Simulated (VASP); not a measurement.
# Cu (P-1) in VASP: single point with PBE

Aim: the single point of Cu with PBE.

All numbers are computed with VASP 6.6.1; they aren't measurements. Logs are shortened: lines on timing, memory, paths and dates and some standing lists are left out, and cuts for length are marked.

## (1) The cell of the first run

The typed cell holds 5 atoms: a = 5.470 Å, b = 5.470 Å, c = 2.590 Å, α = 102.19°, β = 129.45°, γ = 90.00°.

## (2) Single point, PBE

Input file INCAR:

```
SYSTEM = Cu
PREC     = Accurate       ! precision mode
ENCUT    = 520            ! plane-wave cutoff, eV
EDIFF    = 1E-6           ! SCF threshold, eV
ISMEAR   = 0              ! smearing method
SIGMA    = 0.1            ! smearing width, eV
LREAL    = .False.        ! projectors in reciprocal space
LASPH    = .True.         ! aspherical terms in the spheres
NELM     = 60             ! most SCF steps
ALGO     = Fast           ! electronic algorithm
ISIF     = 2              ! what is computed and relaxed
LWAVE    = .False.        ! write WAVECAR
LCHARG   = .False.        ! write CHGCAR
GGA      = PE             ! functional
NBANDS   = 36             ! bands
```

Input file KPOINTS:

```
regular mesh
0
Gamma
  7 7 18
  0 0 0
```

Input file POSCAR:

```
Cu
1.0
    5.4700898269     -0.0000000796     -0.0065553050
   -0.0000000796      5.4700937532     -0.0001328352
   -1.6433309328     -0.5470560390      1.9256766660
Cu
5
Direct
    0.0000000000      0.0000000000      0.0000000000
    0.2000000000      0.4000000000      0.0000000000
    0.4000000000      0.8000000000      0.0000000000
    0.6000000000      0.2000000000      0.0000000000
    0.8000000000      0.6000000000      0.0000000000
```

Potentials or basis: VASP PAW PBE potentials, release 64 (Cu).

Started as:

```sh
> cat potpaw_PBE.64/Cu/POTCAR > POTCAR
> mpirun -np 1 vasp_std > vasp.out
```

OUTCAR:

```text
SYSTEM = Cu
   PREC = Accurate
   ENCUT = 520
   EDIFF = 1E-6
   ISMEAR = 0
   LREAL = .False.
   LASPH = .True.
   NELM = 60
   ISIF = 2
   GGA = PE

 ion  position               nearest neighbor table
   1  0.000  0.000  0.000-   2 2.45   5 2.45   4 2.45   3 2.45   4 2.58   3 2.58   4 2.59   3 2.59
                             5 2.59   2 2.59
   2  0.200  0.400  0.000-   3 2.45   1 2.45   4 2.45   5 2.45   5 2.58   4 2.58   4 2.59   5 2.59
                             1 2.59   3 2.59
   3  0.400  0.800  0.000-   2 2.45   4 2.45   5 2.45   1 2.45   5 2.58   1 2.58   5 2.59   1 2.59
                             2 2.59   4 2.59
   4  0.600  0.200  0.000-   5 2.45   3 2.45   2 2.45   1 2.45   2 2.58   1 2.58   2 2.59   1 2.59
                             5 2.59   3 2.59
   5  0.800  0.600  0.000-   4 2.45   1 2.45   3 2.45   2 2.45   2 2.58   3 2.58   3 2.59   2 2.59
                             1 2.59   4 2.59
[... 11 lines left out ...]
 A1 = (  -2.1834279613,   1.0941121576,  -3.8447980270)
 A2 = (  -3.8267589737,   6.0171498718,  -1.9192541962)
 A3 = (   1.6433309328,   0.5470560390,  -1.9256766660)

Analysis of symmetry for initial positions (statically):
=====================================================================
 Subroutine PRICEL returns following result:

  LATTYP: Found a triclinic cell.
 ALAT       =     2.5879612370
 B/A-ratio  =     1.3368017289
 C/A-ratio  =     0.9985083107
 COS(alpha) =     0.0005297738
 COS(beta)  =     0.5525739763
 COS(gamma) =     0.6689298480

  Lattice vectors:

 A1 = (   0.5493129993,  -1.6409814464,  -1.9243124709)
 A2 = (   1.0940180131,  -3.2820562678,  -0.0012313599)
 A3 = (  -1.6387229474,  -0.5469626639,  -1.9217169160)

   5 primitive cells build up your supercell.

 Routine SETGRP: Setting up the symmetry group for a
 triclinic supercell.

 Subroutine GETGRP returns: Found  2 space group operations
 (whereof  2 operations were pure point group operations)
 out of a pool of  2 trial point group operations.

The static configuration has the point symmetry S_2 .

Analysis of symmetry for dynamics (positions and initial velocities):
=====================================================================
 Subroutine PRICEL returns following result:

  LATTYP: Found a triclinic cell.
 ALAT       =     2.5879612370
 B/A-ratio  =     1.3368017289
 C/A-ratio  =     0.9985083107
 COS(alpha) =     0.0005297738
 COS(beta)  =     0.5525739763
 COS(gamma) =     0.6689298480

  Lattice vectors:

 A1 = (   0.5493129993,  -1.6409814464,  -1.9243124709)
 A2 = (   1.0940180131,  -3.2820562678,  -0.0012313599)
 A3 = (  -1.6387229474,  -0.5469626639,  -1.9217169160)

[... 112 lines left out ...]
   NFREE  =      0    steps in history (QN), initial steepest desc. (CG)
   ISIF   =      2    stress and relaxation
   ISYM   =      2    0-nonsym 1-usesym 2-fastsym
   POTIM  = 0.5000    time-step for ionic-motion
   TEBEG  =    0.0;   TEEND  =   0.0 temperature during run
   PSTRESS=    0.0 pullay stress
   NELECT =      55.0000    total number of electrons
   NUPDOWN=      -1.0000    fix difference up-down
   EMIN   =  10.00;   EMAX   =-10.00  energy-range for DOS
   EFERMI =   0.00;   METHOD = LEGACY
   ISMEAR =     0;   SIGMA  =   0.10  broadening in eV -4-tet -1-fermi 0-gaus
   EFERMI_NEDOS =   21; number of points for ismear=-14 and -15
   IALGO  =     68    algorithm
   IMIX   =      4    mixing-type and parameters
     AMIX     =   0.40;   BMIX     =  1.00
     AMIX_MAG =   1.60;   BMIX_MAG =  1.00
  volume/ion in A,a.u.               =      11.51        77.69
  Fermi-wavevector in a.u.,A,eV,Ry     =   1.612454  3.047096 35.375253  2.600008
  Thomas-Fermi vector in A             =   2.707681
   LORBIT       =      0    0 simple, 1 ext, 2 COOP (PROOUT), +10 PAW based schemes
   GGA     = PE    functional components
   LHFCALC =     F    Hartree Fock is set to
   AEXX    =    0.0000 exact exchange contribution
   IVDW    =     0    specifies the selected vdW correction
   LEPSILON=     F    determine dielectric tensor
   LRPA    =     F    only Hartree local field effects (RPA)
 non-spin polarized calculation
 RMM-DIIS sequential band-by-band and
 Gauss-broadening in eV      SIGMA  =   0.10
  energy-cutoff  :      520.00
  volume of cell :       57.56
 maximum number of plane-waves:      1573
 NGX is ok and might be reduce to    42

 number of electron      54.9999997 magnetization

 Free energy of the ion-electron system (eV)
  ---------------------------------------------------
  ext. energy  EPLUGINS =         0.00000000
  ---------------------------------------------------
  free energy    TOTEN  =       -18.49310772 eV

  energy without entropy =      -18.48629179  energy(sigma->0) =      -18.48969975

 E-fermi :   7.9139     XC(G=0): -12.8737

 val. band max:        7.9100124138   @ k =  -0.2857   0.1429  -0.0000
 cond. band min:       7.9144293206   @ k =  -0.2857   0.0000   0.1667
 fundamental gap:      0.0044169068
 Fermi energy:         7.9138793568

 k-point     1 :       0.0000    0.0000    0.0000
  band No.  band energies     occupation
      1      -1.6379      2.00000
      2       2.7507      2.00000
      3       2.7507      2.00000
      4       3.3600      2.00000
      5       3.3600      2.00000
      6       4.0781      2.00000
[... 925 lines left out ...]
     35      18.9570      0.00000
     36      20.9772      0.00000

 [... further k-points ...]

------------------------ aborting loop because EDIFF is reached ----------------------------------------

  FORCE on cell =-STRESS in cart. coord.  units (eV):
  Direction    XX          YY          ZZ          XY          YZ          ZX
  --------------------------------------------------------------------------------------
  -------------------------------------------------------------------------------------
  Total        3.6652473      3.5824110      0.1527965      0.0129504      0.0004094     -0.0045951
  in kB      102.0207790     99.7150618      4.2530327      0.3604685      0.0113960     -0.1279036
  external PRESSURE =      68.6629579 kB  Pullay stress =       0.0000000 kB

 VOLUME and BASIS-vectors are now :
 -----------------------------------------------------------------------------
  energy-cutoff  :      520.00
  volume of cell :       57.56
      direct lattice vectors                 reciprocal lattice vectors
     5.470089827 -0.000000080 -0.006555305     0.182999506  0.000003795  0.156168909
    -0.000000080  5.470093753 -0.000132835     0.000062304  0.182813486  0.051987756
    -1.643330933 -0.547056039  1.925676666     0.000622963  0.000012624  0.519833188

 POSITION                                       TOTAL-FORCE (eV/Angst)
 -----------------------------------------------------------------------------------
      0.00000      0.00000      0.00000         0.000000      0.000000      0.000000
      1.09402      2.18804     -0.00136         0.000000     -0.000000      0.000000
      2.18804      4.37607     -0.00273        -0.000000     -0.000000      0.000000
      3.28205      1.09402     -0.00396         0.000000     -0.000000     -0.000000
      4.37607      3.28206     -0.00532        -0.000000      0.000000     -0.000000
 -----------------------------------------------------------------------------------
    total drift:                               -0.000000      0.000000     -0.000000

  FREE ENERGIE OF THE ION-ELECTRON SYSTEM (eV)
  ---------------------------------------------------
  free  energy   TOTEN  =       -18.4931077222 eV

  energy  without entropy=      -18.4862917870  energy(sigma->0) =      -18.48969975
```

stdout:

```text
POSCAR found type information on POSCAR Cu
 POSCAR found :  1 types and       5 ions
 scaLAPACK will be used
 LDA part: xc-table for (Slater+PW92), standard interpolation
 POSCAR, INCAR and KPOINTS ok, starting setup
 FFT: planning ... GRIDC
 FFT: planning ... GRID_SOFT
 FFT: planning ... GRID
 WAVECAR not read
 entering main loop
WARNING in EDDRMM: call to ZHEGV failed, returncode =   8  4     35
WARNING in EDDRMM: call to ZHEGV failed, returncode =   8  4     34
WARNING in EDDRMM: call to ZHEGV failed, returncode =   8  4     36
```

Wall time 9.1 min (1 thread of Intel Xeon 6975P-C (Granite Rapids), shared host); peak memory 0.66 GiB.

What came out:

| Quantity | Value |
| --- | --- |
| Free energy | -18.4931 eV |
| Pressure | 6.9 GPa |
| Band gap on the k mesh | zero (an odd number of electrons rules out a gap without spin polarisation) |

Stress tensor (GPa, compression positive):
```
10.20  0.04 -0.01
 0.04  9.97  0.00
-0.01  0.00  0.43
```

Levels at points of the mesh, in eV from the Fermi level:
```tsv
k point	band 25	band 26	band 27	band 28	band 29	band 30
(0.00, 0.00, 0.00)	-1.73	-1.73	-1.05	-1.05	1.34	1.34
(0.00, 0.00, 0.50)	-1.55	-0.24	-0.24	0.07	2.94	2.94
```

Caveat: the stress differs along the axes, from 0 to 10 GPa.
